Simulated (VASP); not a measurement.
# Si6Ru (Cmmm) in VASP: notebook

The runs below take Si6Ru through relaxation of cell and atoms, single point, with PBE.

Program: VASP 6.6.1. These are calculated values, not measurements. Logs are shortened: lines on timing, memory, paths and dates and some standing lists are left out, and cuts for length are marked.

## Step 1: The cell of the first run

It takes space group Cmmm (No. 65, orthorhombic). Conventional cell: a = 4.274 Å, b = 10.290 Å, c = 5.518 Å, α = 90.00°, β = 90.00°, γ = 90.00°. Within 3.2 Å of Si (site symmetry m) lie 7 Si at 2.42 to 3.10 Å and 1 Ru at 2.44 Å. Si (site symmetry m2m) has 2 Ru at 2.48 Å and 9 Si at 2.52 to 3.38 Å within 3.4 Å. Within 3.2 Å of Ru (site symmetry mmm) lie 8 Si at 2.44 to 2.48 Å.

The cell was generated, and may not be a known phase.

## Step 2: Relaxation of cell and atoms, PBE

File INCAR:

```
SYSTEM = Si6Ru
ALGO     = Normal         ! electronic algorithm
EDIFF    = 1E-7           ! SCF threshold, eV
EDIFFG   = -0.01          ! ionic threshold
ENCUT    = 600            ! plane-wave cutoff, eV
GGA      = PE             ! functional
IBRION   = 2              ! ionic algorithm
ISIF     = 3              ! what is computed and relaxed
ISMEAR   = 0              ! smearing method
LASPH    = .True.         ! aspherical terms in the spheres
LCHARG   = .False.        ! write CHGCAR
LREAL    = .False.        ! projectors in reciprocal space
LWAVE    = .False.        ! write WAVECAR
NELM     = 100            ! most SCF steps
NSW      = 100            ! ionic steps
PREC     = Accurate       ! precision mode
SIGMA    = 0.1            ! smearing width, eV
```

File KPOINTS:

```
k-points
0
Gamma
  8 8 6
  0 0 0
```

File POSCAR:

```
Si6Ru
1.0
    2.1368870094     -5.1451188021      0.0000000000
    2.1368870094      5.1451188021      0.0000000000
    0.0000000000      0.0000000000      5.5179351633
Si Ru
6 1
Direct
    0.1837652140      0.8162347860      0.7807459004
    0.8162347860      0.1837652140      0.7807459004
    0.8162347860      0.1837652140      0.2192540996
    0.1837652140      0.8162347860      0.2192540996
    0.3772031854      0.6227968146      0.5000000000
    0.6227968146      0.3772031854      0.5000000000
    0.0000000000      0.0000000000      0.5000000000
```

Potentials or basis: VASP PAW PBE potentials, release 64 (Si, Ru_pv).

Run with:

```console
cat potpaw_PBE.64/Si/POTCAR potpaw_PBE.64/Ru_pv/POTCAR > POTCAR
mpirun -np 1 vasp_std > vasp.out
```

OUTCAR:

```text
SYSTEM = Si6Ru
   EDIFF = 1E-7
   EDIFFG = -0.01
   ENCUT = 600
   GGA = PE
   IBRION = 2
   ISIF = 3
   ISMEAR = 0
   LASPH = .True.
   LREAL = .False.
   NELM = 100
   NSW = 100
   PREC = Accurate

 ion  position               nearest neighbor table
   1  0.184  0.816  0.781-   4 2.42   7 2.44   5 2.52   2 2.53   2 2.53   6 2.71   6 2.71   4 3.10

   2  0.816  0.184  0.781-   3 2.42   7 2.44   6 2.52   1 2.53   1 2.53   5 2.71   5 2.71   3 3.10

   3  0.816  0.184  0.219-   2 2.42   7 2.44   6 2.52   4 2.53   4 2.53   5 2.71   5 2.71   2 3.10

   4  0.184  0.816  0.219-   1 2.42   7 2.44   5 2.52   3 2.53   3 2.53   6 2.71   6 2.71   1 3.10

   5  0.377  0.623  0.500-   7 2.48   7 2.48   4 2.52   1 2.52   6 2.53   2 2.71   3 2.71   2 2.71
                             3 2.71
   6  0.623  0.377  0.500-   7 2.48   7 2.48   3 2.52   2 2.52   5 2.53   4 2.71   1 2.71   4 2.71
                             1 2.71
   7  0.000  0.000  0.500-   1 2.44   2 2.44   3 2.44   4 2.44   6 2.48   5 2.48   6 2.48   5 2.48

  LATTYP: Found a base centered orthorhombic cell.
 ALAT       =     4.2737740188
 B/A-ratio  =     2.4077636204
 C/A-ratio  =     1.2911153325

  Lattice vectors:

 A1 = (   2.1368870094,  -5.1451188021,   0.0000000000)
 A2 = (   2.1368870094,   5.1451188021,   0.0000000000)
 A3 = (   0.0000000000,   0.0000000000,   5.5179351633)

Analysis of symmetry for initial positions (statically):
=====================================================================
 Subroutine PRICEL returns:
 Original cell was already a primitive cell.

 Routine SETGRP: Setting up the symmetry group for a
 base centered orthorhombic supercell.

 Subroutine GETGRP returns: Found  8 space group operations
 (whereof  8 operations were pure point group operations)
 out of a pool of  8 trial point group operations.

The static configuration has the point symmetry D_2h.

Analysis of symmetry for dynamics (positions and initial velocities):
=====================================================================
 Subroutine PRICEL returns:
 Original cell was already a primitive cell.

 Routine SETGRP: Setting up the symmetry group for a
 base centered orthorhombic supercell.

 Subroutine GETGRP returns: Found  8 space group operations
 (whereof  8 operations were pure point group operations)
 out of a pool of  8 trial point group operations.

The dynamic configuration has the point symmetry D_2h.
[... 109 lines left out ...]
   EDIFF  = 0.1E-06   stopping-criterion for ELM
   LREAL  =      F    real-space projection
   EDIFFG = -.1E-01   stopping-criterion for IOM
   NSW    =    100    number of steps for IOM
   IBRION =      2    ionic relax: 0-MD 1-quasi-New 2-CG
   NFREE  =      1    steps in history (QN), initial steepest desc. (CG)
   ISIF   =      3    stress and relaxation
   ISYM   =      2    0-nonsym 1-usesym 2-fastsym
   POTIM  = 0.5000    time-step for ionic-motion
   TEBEG  =    0.0;   TEEND  =   0.0 temperature during run
   PSTRESS=    0.0 pullay stress
   NELECT =      38.0000    total number of electrons
   NUPDOWN=      -1.0000    fix difference up-down
   EMIN   =  10.00;   EMAX   =-10.00  energy-range for DOS
   EFERMI =   0.00;   METHOD = LEGACY
   ISMEAR =     0;   SIGMA  =   0.10  broadening in eV -4-tet -1-fermi 0-gaus
   EFERMI_NEDOS =   21; number of points for ismear=-14 and -15
   IALGO  =     38    algorithm
   IMIX   =      4    mixing-type and parameters
     AMIX     =   0.40;   BMIX     =  1.00
     AMIX_MAG =   1.60;   BMIX_MAG =  1.00
  volume/ion in A,a.u.               =      17.33       116.97
  Fermi-wavevector in a.u.,A,eV,Ry     =   1.111753  2.100908 16.816719  1.235994
  Thomas-Fermi vector in A             =   2.248319
   LORBIT       =      0    0 simple, 1 ext, 2 COOP (PROOUT), +10 PAW based schemes
   GGA     = PE    functional components
   LHFCALC =     F    Hartree Fock is set to
   AEXX    =    0.0000 exact exchange contribution
   IVDW    =     0    specifies the selected vdW correction
   LEPSILON=     F    determine dielectric tensor
   LRPA    =     F    only Hartree local field effects (RPA)
 conjugate gradient relaxation of ions
 non-spin polarized calculation
 Gauss-broadening in eV      SIGMA  =   0.10
  energy-cutoff  :      600.00
  volume of cell :      121.33
 maximum number of plane-waves:      4076
 NGX is ok and might be reduce to    48

--------------------------------------- Ionic step        1  -------------------------------------------

 number of electron      38.0000000 magnetization

 Free energy of the ion-electron system (eV)
  ---------------------------------------------------
  ext. energy  EPLUGINS =         0.00000000
  ---------------------------------------------------
  free energy    TOTEN  =       -41.65052047 eV

  energy without entropy =      -41.63848941  energy(sigma->0) =      -41.64450494

------------------------ aborting loop because EDIFF is reached ----------------------------------------

  FORCE on cell =-STRESS in cart. coord.  units (eV):
  Direction    XX          YY          ZZ          XY          YZ          ZX
  --------------------------------------------------------------------------------------
  -------------------------------------------------------------------------------------
  Total       -0.7197952      0.4399045      0.5704713     -0.0000000      0.0000000      0.0000000
  in kB       -9.5046471      5.8087865      7.5328765     -0.0000000      0.0000000      0.0000000
  external PRESSURE =       1.2790053 kB  Pullay stress =       0.0000000 kB
[... 315 lines left out ...]
--------------------------------------- Ionic step        9  -------------------------------------------

 number of electron      37.9999999 magnetization

 Free energy of the ion-electron system (eV)
  ---------------------------------------------------
  ext. energy  EPLUGINS =         0.00000000
  ---------------------------------------------------
  free energy    TOTEN  =       -41.66014319 eV

  energy without entropy =      -41.64781573  energy(sigma->0) =      -41.65397946

 E-fermi :   7.9112     XC(G=0): -10.2670

 val. band max:        7.9046964234   @ k =  -0.1250   0.1250   0.3333
 cond. band min:       7.9177641215   @ k =   0.5000   0.5000   0.0000
 fundamental gap:      0.0130676982
 Fermi energy:         7.9111902241

 k-point     1 :       0.0000    0.0000    0.0000
  band No.  band energies     occupation
      1     -34.9936      2.00000
      2     -34.9658      2.00000
      3     -34.7314      2.00000
      4      -5.4584      2.00000
      5      -1.0782      2.00000
      6      -0.7948      2.00000
[... 613 lines left out ...]
     22       9.9518      0.00000
     23      10.3128      0.00000

 [... further k-points ...]
[... 5 lines left out ...]
  --------------------------------------------------------------------------------------
  -------------------------------------------------------------------------------------
  Total       -0.0259853      0.0228537     -0.0139534      0.0000000      0.0000000      0.0000000
  in kB       -0.3428678      0.3015478     -0.1841102      0.0000000      0.0000000      0.0000000
  external PRESSURE =      -0.0751434 kB  Pullay stress =       0.0000000 kB
[... 22 lines left out ...]
  FREE ENERGIE OF THE ION-ELECTRON SYSTEM (eV)
  ---------------------------------------------------
  free  energy   TOTEN  =       -41.6601431872 eV

  energy  without entropy=      -41.6478157318  energy(sigma->0) =      -41.65397946

 reached required accuracy - stopping structural energy minimisation
```

OSZICAR:

```text
N       E                     dE             d eps       ncg     rms          rms(c)
DAV:   1     0.181863704713E+03    0.18186E+03   -0.20176E+04  4472   0.164E+03
DAV:   2    -0.318003088367E+02   -0.21366E+03   -0.20967E+03  4464   0.296E+02
DAV:   3    -0.423491443734E+02   -0.10549E+02   -0.10363E+02  5107   0.547E+01
[... 87 lines left out ...]
DAV:   3    -0.416601421215E+02    0.17218E-03   -0.98256E-04  4641   0.230E-01    0.183E-02
DAV:   4    -0.416601431502E+02   -0.10287E-05   -0.68027E-05  4799   0.434E-02    0.832E-03
DAV:   5    -0.416601425153E+02    0.63494E-06   -0.85730E-06  4678   0.216E-02    0.456E-03
DAV:   6    -0.416601430079E+02   -0.49261E-06   -0.49159E-07  4655   0.430E-03    0.209E-03
DAV:   7    -0.416601431431E+02   -0.13519E-06   -0.16073E-07  2432   0.280E-03    0.507E-04
DAV:   8    -0.416601431872E+02   -0.44070E-07   -0.29977E-08  2170   0.977E-04
   9 F= -.41660143E+02 E0= -.41653979E+02  d E =-.688395E-04
```

Wall time 65 min (1 thread of AMD EPYC 7R43 (Zen 3), shared host); peak memory 0.47 GiB.

Results:

```yaml
Free_energy: -41.6601 eV
Relaxed_volume: 17.35 Å³/atom
Relaxed_cell: a = 5.565 Å, b = 5.565 Å, c = 5.570 Å, α = 90.00°, β = 90.00°, γ = 135.25°
Space_group_after_relaxing_to_0.1_Å: Cmmm (No. 65)
Energy_gained_by_relaxing: 1.4 meV/atom
Ionic_steps: 9
Pressure_after_relaxing: 0.0 GPa
Largest_force_after_relaxing: 0.004 eV/Å
Band_gap_on_the_k_mesh: zero (bands 19 and 20 overlap by 1.76 eV)
```

Forces on the atoms (eV/Å):
```
Si   0.000  0.002 -0.001
Si   0.000 -0.002 -0.001
Si   0.000 -0.002  0.001
Si   0.000  0.002  0.001
Si   0.000  0.004  0.000
Si   0.000 -0.004  0.000
Ru   0.000  0.000  0.000
```

Step by step:
```
step  energy change (eV)  largest force (eV/Å)  pressure (GPa)  volume (Å³)
   1              0.0000                0.1529            0.13       121.33
   2             -0.0068                0.0555           -0.16       121.57
   3             -0.0069                0.0572           -0.21       121.61
   4             -0.0084                0.0642            0.17       121.25
   5             -0.0085                0.0692            0.28       121.14
   6             -0.0095                0.0320            0.05       121.38
   7             -0.0096                0.0156           -0.05       121.50
   8             -0.0096                0.0167           -0.05       121.49
   9             -0.0096                0.0037           -0.01       121.43
```

Final structure:
```yaml
crystal:
  lattice:
    - [2.11830, -5.14569, 0.00000]
    - [2.11830, 5.14569, 0.00000]
    - [0.00000, 0.00000, 5.56993]
  atoms:
    - { symbol: Si, position: [0.18274, 0.81726, 0.78299] }
    - { symbol: Si, position: [0.81726, 0.18274, 0.78299] }
    - { symbol: Si, position: [0.81726, 0.18274, 0.21701] }
    - { symbol: Si, position: [0.18274, 0.81726, 0.21701] }
    - { symbol: Si, position: [0.37650, 0.62350, 0.50000] }
    - { symbol: Si, position: [0.62350, 0.37650, 0.50000] }
    - { symbol: Ru, position: [0.00000, 0.00000, 0.50000] }
```

## Step 3: Single point, PBE

File INCAR:

```
SYSTEM = Si6Ru
PREC = Accurate
ENCUT = 500
EDIFF = 1E-6
ISMEAR = 0
SIGMA = 0.1
LREAL = .False.
LASPH = .True.
NELM = 120
ALGO = Normal
ISIF = 2
LWAVE = .False.
LCHARG = .True.
GGA = PE
LELF = .True.
LVHAR = .True.
NBANDS = 28
GGA_COMPAT = .False.
```

File KPOINTS:

```
regular mesh
0
Gamma
  4 4 4
  0 0 0
```

POSCAR is that of step 2.

Potentials or basis: VASP PAW PBE potentials, release 64 (Si, Ru_pv).

Run with:

```console
cat potpaw_PBE.64/Si/POTCAR potpaw_PBE.64/Ru_pv/POTCAR > POTCAR
mpirun -np 1 vasp_std > vasp.out
```

Run time: 81 s. Hardware: 1 thread of Intel Xeon 8481C, shared host; peak memory 0.27 GiB.

It converged, with:

```
Free energy            : -41.6929 eV
Pressure               : 0.0 GPa
Largest force          : 0.083 eV/Å
Band gap on the k mesh : zero (bands 19 and 20 overlap by 1.84 eV)
```

Forces in eV/Å, atoms in the order of the input:
```
Si   0.000  0.008  0.082
Si   0.000 -0.008  0.082
Si   0.000 -0.008 -0.082
Si   0.000  0.008 -0.082
Si   0.000 -0.062  0.000
Si   0.000  0.062  0.000
Ru   0.000  0.000  0.000
```

Stress tensor (GPa, compression positive):
```
-0.63  0.00  0.00
 0.00  0.52  0.00
 0.00  0.00  0.05
```

Levels at points of the mesh, in eV from the Fermi level:
```
           k point  band 15  band 16  band 17  band 18  band 19  band 20  band 21  band 22  band 23  band 24
(0.00, 0.00, 0.00)    -2.38    -2.35    -1.92    -1.82    -0.99    -0.81     1.58     1.65     1.78     1.93
(0.50, 0.00, 0.00)    -3.40    -2.54    -2.48    -1.83     0.40     0.67     1.34     1.74     3.19     3.19
(0.50, 0.50, 0.00)    -3.17    -1.34    -1.15    -0.99    -0.66    -0.13     0.39     1.63     2.67     3.02
(0.00, 0.00, 0.50)    -3.13    -2.66    -2.50    -2.27    -1.62    -1.38    -0.42     1.89     2.52     2.82
(0.50, 0.00, 0.50)    -2.83    -2.64    -1.65    -1.38     0.01     0.47     1.32     1.93     2.26     2.61
(0.50, 0.50, 0.50)    -2.68    -2.47    -2.21    -1.66    -0.37     0.89     1.33     1.83     2.28     2.42
```

Caveat: the k points lie up to 0.40 Å⁻¹ apart, too coarse for converged energies and pressures of a metal.
